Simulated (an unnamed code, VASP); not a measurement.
TaN: VASP beside the unnamed code

Contents of INCAR:

```
  PREC = Accurate
  ENCUT = 520
  EDIFF = 1E-6
  ISMEAR = 0
  SIGMA = 0.05
  LREAL = False
  LASPH = True
  NELM = 150
  ALGO = Normal
  ISIF = 2
  LWAVE = False
  LCHARG = False
  LNONCOLLINEAR = True
  MAGMOM = 0.05 -0.03 0 0.05 -0.03 0 0.02 -0.01 0 0.02 -0.01 0
  LORBIT = 11
  LSORBIT = True
  GGA_COMPAT = False
  LORBMOM = True
  LMAXMIX = 4
  LDAU = True
  LDAUTYPE = 1
  LDAUL = 2 -1
  LDAUU = 7 0
  LDAUJ = 0.9 0
  LDAUPRINT = 1
  GGA = CA
  NBANDS = 46
```

Contents of KPOINTS:

```
Automatic mesh
0
Gamma
  7 7 4
```

Contents of POSCAR:

```
TaN
1.0
    3.0500020400      0.0000000000      0.0000000000
   -1.5250010200      2.6413792500      0.0000000000
    0.0000000000      0.0000000000      4.9400015300
Ta N
2 2
Direct
    0.3333333333      0.6666666667      0.0000000000
    0.6666666667      0.3333333333      0.5000000000
    0.3333333333      0.6666666667      0.3850000000
    0.6666666667      0.3333333333      0.8850000000
```

Input for the unnamed code:

```yaml
crystal:
  lattice:
    - [3.05000204, 0.0, 0.0]
    - [-1.52500102, 2.64137925, 0.0]
    - [0.0, 0.0, 4.94000153]
  atoms:
    - { symbol: Ta, position: [0.3333333333, 0.6666666667, 0.0], spin: 2.0, spin_axis: [0.707107, 0.707107, 0.0] }
    - { symbol: Ta, position: [0.6666666667, 0.3333333333, 0.5], spin: 2.0, spin_axis: [0.707107, 0.707107, 0.0] }
    - { symbol: "N", position: [0.3333333333, 0.6666666667, 0.385] }
    - { symbol: "N", position: [0.6666666667, 0.3333333333, 0.885] }
basis:
  ecutwfc: 420
  ecutrho_ratio: 4
kpoints:
  mp_grid: { grid: [7, 7, 4] }
hamiltonian:
  xc: lda
  hubbard:
    sites:
      - { site: 0, l: d, u: 7.0, j: 0.9, starting_ns: [{ occupation_matrix: s0 }] }
      - { site: 1, l: d, u: 7.0, j: 0.9, starting_ns: [{ occupation_matrix: s1 }] }
    occupation_matrices:
      s0:
        spinor_matrix:
          - [[0.495, 0.0], [0.0, 0.0], [0.0, 0.0], [0.0, 0.0], [0.0, 0.0], [0.33588, -0.33588], [0.0, 0.0], [0.0, 0.0], [0.0, 0.0], [0.0, 0.0]]
          - [[0.0, 0.0], [0.02, 0.0], [0.0, 0.0], [0.0, 0.0], [0.0, 0.0], [0.0, 0.0], [0.0, 0.0], [0.0, 0.0], [0.0, 0.0], [0.0, 0.0]]
          - [[0.0, 0.0], [0.0, 0.0], [0.495, 0.0], [0.0, 0.0], [0.0, 0.0], [0.0, 0.0], [0.0, 0.0], [0.33588, -0.33588], [0.0, 0.0], [0.0, 0.0]]
          - [[0.0, 0.0], [0.0, 0.0], [0.0, 0.0], [0.02, 0.0], [0.0, 0.0], [0.0, 0.0], [0.0, 0.0], [0.0, 0.0], [0.0, 0.0], [0.0, 0.0]]
          - [[0.0, 0.0], [0.0, 0.0], [0.0, 0.0], [0.0, 0.0], [0.02, 0.0], [0.0, 0.0], [0.0, 0.0], [0.0, 0.0], [0.0, 0.0], [0.0, 0.0]]
          - [[0.33588, 0.33588], [0.0, 0.0], [0.0, 0.0], [0.0, 0.0], [0.0, 0.0], [0.495, 0.0], [0.0, 0.0], [0.0, 0.0], [0.0, 0.0], [0.0, 0.0]]
          - [[0.0, 0.0], [0.0, 0.0], [0.0, 0.0], [0.0, 0.0], [0.0, 0.0], [0.0, 0.0], [0.02, 0.0], [0.0, 0.0], [0.0, 0.0], [0.0, 0.0]]
          - [[0.0, 0.0], [0.0, 0.0], [0.33588, 0.33588], [0.0, 0.0], [0.0, 0.0], [0.0, 0.0], [0.0, 0.0], [0.495, 0.0], [0.0, 0.0], [0.0, 0.0]]
          - [[0.0, 0.0], [0.0, 0.0], [0.0, 0.0], [0.0, 0.0], [0.0, 0.0], [0.0, 0.0], [0.0, 0.0], [0.0, 0.0], [0.02, 0.0], [0.0, 0.0]]
          - [[0.0, 0.0], [0.0, 0.0], [0.0, 0.0], [0.0, 0.0], [0.0, 0.0], [0.0, 0.0], [0.0, 0.0], [0.0, 0.0], [0.0, 0.0], [0.02, 0.0]]
      s1:
        spinor_matrix:
          - [[0.495, 0.0], [0.0, 0.0], [0.0, 0.0], [0.0, 0.0], [0.0, 0.0], [0.33588, -0.33588], [0.0, 0.0], [0.0, 0.0], [0.0, 0.0], [0.0, 0.0]]
          - [[0.0, 0.0], [0.02, 0.0], [0.0, 0.0], [0.0, 0.0], [0.0, 0.0], [0.0, 0.0], [0.0, 0.0], [0.0, 0.0], [0.0, 0.0], [0.0, 0.0]]
          - [[0.0, 0.0], [0.0, 0.0], [0.495, 0.0], [0.0, 0.0], [0.0, 0.0], [0.0, 0.0], [0.0, 0.0], [0.33588, -0.33588], [0.0, 0.0], [0.0, 0.0]]
          - [[0.0, 0.0], [0.0, 0.0], [0.0, 0.0], [0.02, 0.0], [0.0, 0.0], [0.0, 0.0], [0.0, 0.0], [0.0, 0.0], [0.0, 0.0], [0.0, 0.0]]
          - [[0.0, 0.0], [0.0, 0.0], [0.0, 0.0], [0.0, 0.0], [0.02, 0.0], [0.0, 0.0], [0.0, 0.0], [0.0, 0.0], [0.0, 0.0], [0.0, 0.0]]
          - [[0.33588, 0.33588], [0.0, 0.0], [0.0, 0.0], [0.0, 0.0], [0.0, 0.0], [0.495, 0.0], [0.0, 0.0], [0.0, 0.0], [0.0, 0.0], [0.0, 0.0]]
          - [[0.0, 0.0], [0.0, 0.0], [0.0, 0.0], [0.0, 0.0], [0.0, 0.0], [0.0, 0.0], [0.02, 0.0], [0.0, 0.0], [0.0, 0.0], [0.0, 0.0]]
          - [[0.0, 0.0], [0.0, 0.0], [0.33588, 0.33588], [0.0, 0.0], [0.0, 0.0], [0.0, 0.0], [0.0, 0.0], [0.495, 0.0], [0.0, 0.0], [0.0, 0.0]]
          - [[0.0, 0.0], [0.0, 0.0], [0.0, 0.0], [0.0, 0.0], [0.0, 0.0], [0.0, 0.0], [0.0, 0.0], [0.0, 0.0], [0.02, 0.0], [0.0, 0.0]]
          - [[0.0, 0.0], [0.0, 0.0], [0.0, 0.0], [0.0, 0.0], [0.0, 0.0], [0.0, 0.0], [0.0, 0.0], [0.0, 0.0], [0.0, 0.0], [0.02, 0.0]]
    ns_hold: until_converged
scf:
  occupations: { method: gaussian, width: 0.05 }
  lower_state_search: "off"
  max_iter: 150
output:
  forces: true
  stress: true
  eigenvalues: true
  populations: true
  hubbard: { sites: [{ site: 0, l: d }, { site: 1, l: d }] }
  write_density: true
  write_potential: true
  elf: true
  volumetric_format: npy
magnetization:
  noncollinear: true
  spin_orbit: true
```

Alike in both runs: task single point; functional LDA; k mesh 7 × 7 × 4; occupations gaussian, width 0.05 eV; non-collinear spin, spin-orbit coupling; Hubbard terms Ta d U = 7.0 eV, J = 0.9 eV.

|  | VASP | unnamed code |
| --- | --- | --- |
| version | VASP 6.6.1 | unnamed code |
| potentials or method | VASP PAW LDA potentials, release 64 (Ta_pv, N) | plane waves, PAW |
| plane-wave cutoff (eV) | 520 | 420 |
| valence electrons in the cell | 32 | 36 |

|  | VASP | unnamed code | unnamed code less VASP |
| --- | --- | --- | --- |
| rms of the force components (eV/Å) | 1.386 | 1.278 | -0.1079 |
| net moment per atom (μB) | 0.00 | 0.04 | +0.039 |

LDA's correlation is that of Perdew and Zunger in VASP and of Perdew and Wang (1992) in the unnamed code. The programs project onto different local orbitals, so the same U acts differently, and such runs can settle in different states. Atom by atom the forces differ by 0.108 eV/Å (rms over components). VASP's potentials hold 32 valence electrons a cell and the unnamed code's 36, so a difference there can come from the potentials and not from the codes. The unnamed code's warnings: filled band counts differ across k points, seeded moment not kept, specified occupation not kept, stress scf threshold loose.

Run times:

|  | VASP | unnamed code |
| --- | --- | --- |
| wall time | not given | 100 s |
| run on | 1 core | 4 threads |
| processor | Intel Xeon 6975P-C (Granite Rapids) | Intel Xeon Platinum 8488C (Sapphire Rapids) |
| launch command | `mpirun -np 1 vasp_ncl > vasp.out` | `dft run input.yaml --threads 4 --pin off --max-ram 6144MiB --backend cpu --events-out ev --progress --plain --runs-dir out` |

Each time is that of a single run on a shared host, so it is rough. A time includes anything else that the run computed. The unnamed code was a development build. These times show the scale of the cost.
